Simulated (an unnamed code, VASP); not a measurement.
# C: VASP beside the unnamed code

```
C
1.0
     2.48251    0.00000    0.00000
    -1.24126    2.14992    0.00000
     0.00000    0.00000    4.19792
C
4
Direct
  0.33333 0.66667 0.99978
  0.66667 0.33333 0.49978
  0.33333 0.66667 0.37422
  0.66667 0.33333 0.87422
```

Change from the starting cell: strained cell.

Alike in both runs: functional LDA; k mesh 9 × 9 × 6; occupations gaussian, width 0.02 eV; no spin polarisation.

The unnamed code relaxed the structure, and its values are those at the end. VASP's run is a single point on that final structure, the one shown.

```csv
,VASP,unnamed code
version,VASP 6.6.1,unnamed code
potentials or method,"VASP PAW LDA potentials, release 64 (C_h), cutoff 910 eV","scalar-relativistic, plane waves, PAW"
valence electrons in the cell,16,16
```

The unnamed code gave:

```
gap on the k mesh at the Fermi level (eV) : 3.07
least direct gap on the mesh (eV)         : 4.89
rms of the force components (eV/Å)        : 0.001
```

Question: What did VASP give for the same quantities?

Answer: gap on the k mesh at the Fermi level (eV): 3.05; least direct gap on the mesh (eV): 4.90; rms of the force components (eV/Å): 0.004.

LDA's correlation is that of Perdew and Zunger in VASP and of Perdew and Wang (1992) in the unnamed code. The unnamed code's warnings: stress scf threshold loose.

Noted on VASP's run: the cutoff is short for stress, so the pressure is rough.

Cost of the runs:

- unnamed code: 0.48 s of wall time on 4 threads of an Intel Xeon Platinum 8488C (Sapphire Rapids), started by `dft run input.yaml --threads 4 --pin off --max-ram 10240MiB --backend cpu --events-out ev --progress --plain --runs-dir out`.

Each time is that of a single run on a shared host, so it is rough. The unnamed code's time covers its whole relaxation. The unnamed code was a development build.
